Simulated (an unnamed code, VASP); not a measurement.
# LiGaO4 in VASP and in the unnamed code

```
Li Ga O
1.0
     3.16334    0.00000    0.00000
     0.00000    3.16334    0.00000
     0.00000    0.00000    5.69129
Li Ga O
1 1 4
Cartesian
  0.0000 0.0000 0.0000
  1.5817 1.5817 2.8456
  1.5817 0.0000 1.5045
  0.0000 1.5817 4.1868
  1.5817 0.0000 4.1868
  0.0000 1.5817 1.5045
```

Alike in both runs: functional PBE; k mesh 6 × 6 × 4; occupations gaussian, width 0.1 eV; no spin polarisation.

The unnamed code relaxed the structure, and its values are those at the end. VASP's run is a single point on that final structure, the one shown.

|  | VASP | unnamed code |
| --- | --- | --- |
| version | VASP 6.6.1 | unnamed code |
| potentials or method | VASP PAW PBE potentials, release 64 (Li_sv, Ga_d, O) | scalar-relativistic, plane waves, PAW |
| plane-wave cutoff (eV) | 520 | 420 |
| valence electrons in the cell | 40 | 40 |

```tsv
	VASP	unnamed code	unnamed code less VASP
gap on the k mesh at the Fermi level (eV)	none	none	-
rms of the force components (eV/Å)	0.024	0.001	-0.0230
```

A gap of «none» marks a metal or a gap that the smearing closes. The functional is the same, so the differences come from potentials, cutoffs and numerics.

Noted on VASP's run: the cutoff is under 1.25 times that of the potentials, so the pressure is a little rough.

Time and hardware:

|  | VASP | unnamed code |
| --- | --- | --- |
| wall time | not given | 39 s |
| run on | 1 core | 1 thread |
| processor | Intel Xeon Platinum 8375C (Ice Lake) | Arm Neoverse V1 |
| launch command | `mpirun -np 1 vasp_std > vasp.out` | `dft run input.yaml --threads 1 --pin off --max-ram 2048MiB --backend cpu --events-out ev --progress --plain --runs-dir out` |

Each run was timed once on a shared host, so it is rough. The unnamed code's time covers its whole relaxation, of 14 steps. The unnamed code was a development build.
